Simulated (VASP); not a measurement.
A run of VASP 6.6.1 is set up as follows.

Contents of INCAR:

```
SYSTEM = YS
PREC = Accurate
ENCUT = 500
EDIFF = 1E-6
ISMEAR = -1
SIGMA = 0.15
LREAL = .FALSE.
LASPH = .TRUE.
NELM = 120
ALGO = Normal
ISIF = 2
LWAVE = .FALSE.
LCHARG = .TRUE.
GGA = CA
LELF = .TRUE.
LVHAR = .TRUE.
NBANDS = 16
GGA_COMPAT = .FALSE.
```

Contents of KPOINTS:

```
Automatic mesh
0
G
  14 14 14
  0 0 0
```

File POSCAR:

```
YS
1.0
    0.0000000000      2.7098660423      2.7098660423
    2.7098660423      0.0000000000      2.7098660423
    2.7098660423      2.7098660423      0.0000000000
Y S
1 1
Direct
    0.5000000000      0.5000000000      0.5000000000
    0.0000000000      0.0000000000      0.0000000000
```

Potentials or basis: VASP PAW LDA potentials, release 64 (Y_sv, S).

Command:

```sh
$ cat potpaw_LDA.64/Y_sv/POTCAR potpaw_LDA.64/S/POTCAR > POTCAR
$ mpirun -np 1 vasp_std > vasp.out
```

Task: Predict the pressure.

Result: 0.1 GPa.

Task: What does it give for the band gap on the k mesh?

Result: Zero (an odd number of electrons rules out a gap without spin polarisation).

Caveat: an odd number of electrons without spin polarisation forces a metal; a magnetic or distorted state may lie lower.

Run time: the LDA single point behind this (2 atoms in its input) took 53 s (wall time) on one MPI rank of Intel Xeon 8481C. The host was shared with other jobs.
